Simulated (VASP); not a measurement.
A run of VASP 6.6.1 is set up as follows.

Contents of INCAR:

```
SYSTEM = RuS
PREC = Accurate ; ENCUT = 520
EDIFF = 1E-6 ; ISMEAR = 0
SIGMA = 0.05 ; LREAL = .False.
LASPH = .True. ; NELM = 150
ALGO = Normal ; ISIF = 2
LWAVE = .False. ; LCHARG = .False.
ISPIN = 2 ; MAGMOM = 2 -0.5
LORBIT = 11 ; LMAXMIX = 4
GGA = PE ; NBANDS = 21
```

Contents of KPOINTS:

```
Automatic mesh
0
Gamma
  10 10 10
  0 0 0
```

File POSCAR:

```
RuS
1.0
    0.0000000000      2.6005202394      2.6005202394
    2.6005202394      0.0000000000      2.6005202394
    2.6005202394      2.6005202394      0.0000000000
Ru S
1 1
Direct
    0.0000000000      0.0000000000      0.0000000000
    0.2500000000      0.2500000000      0.2500000000
```

Potentials or basis: VASP PAW PBE potentials, release 64 (Ru_pv, S).

The run is started by

```sh
$ cat potpaw_PBE.64/Ru_pv/POTCAR potpaw_PBE.64/S/POTCAR > POTCAR
$ mpirun -np 1 vasp_std > vasp.out
```

Problem. Predict the net moment.

Solution. 0.00 μB per cell.

Problem. Predict the pressure.

Solution. -0.2 GPa.

Caveat: an empty level that is flat over the whole mesh can mark a ghost state of the potentials, or a narrow d or f band.

Timing: the PBE single point behind this (2 atoms in its input) took 2.2 min (wall time) on one MPI rank of AMD EPYC 7R43 (Zen 3). The machine was shared, so the time is rough.
